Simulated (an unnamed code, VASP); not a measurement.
**One calculation of P, two programs**

File INCAR:

```
ALGO     = Normal         # electronic algorithm
EDIFF    = 1E-6           # SCF threshold, eV
ENCUT    = 520            # plane-wave cutoff, eV
GGA      = PE             # functional
ISIF     = 2              # what is computed and relaxed
ISMEAR   = -1             # smearing method
LASPH    = True           # aspherical terms in the spheres
LCHARG   = False          # write CHGCAR
LREAL    = False          # projectors in reciprocal space
LWAVE    = False          # write WAVECAR
NBANDS   = 12             # bands
NELM     = 80             # most SCF steps
PREC     = Accurate       # precision mode
SIGMA    = 0.05           # smearing width, eV
```

The input KPOINTS:

```
k-points
0
Gamma
  15 15 15
```

File POSCAR:

```
P
1.0
    1.7244751009     -0.9956261637      2.9700653937
    0.0000000000      1.9912523274      2.9700653937
   -1.7244751009     -0.9956261637      2.9700653937
P
2
Direct
    0.2321262421      0.2321262421      0.2321262421
   -0.2321262421     -0.2321262421     -0.2321262421
```

Input for the unnamed code:

```yaml
crystal:
  lattice:
    - [1.7244751009, -0.9956261637, 2.9700653937]
    - [0.0, 1.9912523274, 2.9700653937]
    - [-1.7244751009, -0.9956261637, 2.9700653937]
  atoms:
    - { symbol: P, position: [0.2321262421, 0.2321262421, 0.2321262421] }
    - { symbol: P, position: [-0.2321262421, -0.2321262421, -0.2321262421] }
kpoints:
  mp_grid: { grid: [15, 15, 15] }
scf:
  occupations: { method: fermi_dirac, width: 0.05 }
hamiltonian:
  xc: pbe
  pseudopotentials: { kind: all_electron, lapw: { basis_error: 0.001 } }
output:
  forces: true
  stress: true
  eigenvalues: true
  populations: true
```

Change from the starting cell: volume scaled by 0.95, LAPW.

Alike in both runs: task single point; functional PBE; k mesh 15 × 15 × 15; occupations fermi-dirac, width 0.05 eV; no spin polarisation.

```csv
,VASP,unnamed code
version,VASP 6.6.1,unnamed code
potentials or method,"VASP PAW PBE potentials, release 64 (P), cutoff 520 eV","all-electron LAPW, scalar-relativistic"
```

|  | VASP | unnamed code | unnamed code less VASP |
| --- | --- | --- | --- |
| pressure (GPa) | 2.6 | 3.0 | +0.32 |
| traceless stress, the component that is largest in VASP (GPa) | 0.11 | 0.00 | -0.107 |
| rms of the force components (eV/Å) | 0.027 | 0.005 | -0.0220 |

Atom by atom the forces differ by 0.022 eV/Å (rms over components). The unnamed code ran all-electron here, and VASP with PAW potentials.

Run times:

- unnamed code: 24 s of wall time on 1 thread of an Intel Xeon Platinum 8488C (Sapphire Rapids), started by `dft run input.yaml --threads 1 --pin off --max-ram 2048MiB --backend cpu --events-out ev --progress --plain --runs-dir out`.

Each run was timed once on a host shared with other jobs, which can slow it. A time includes anything else that the run computed. The unnamed code was a development build.
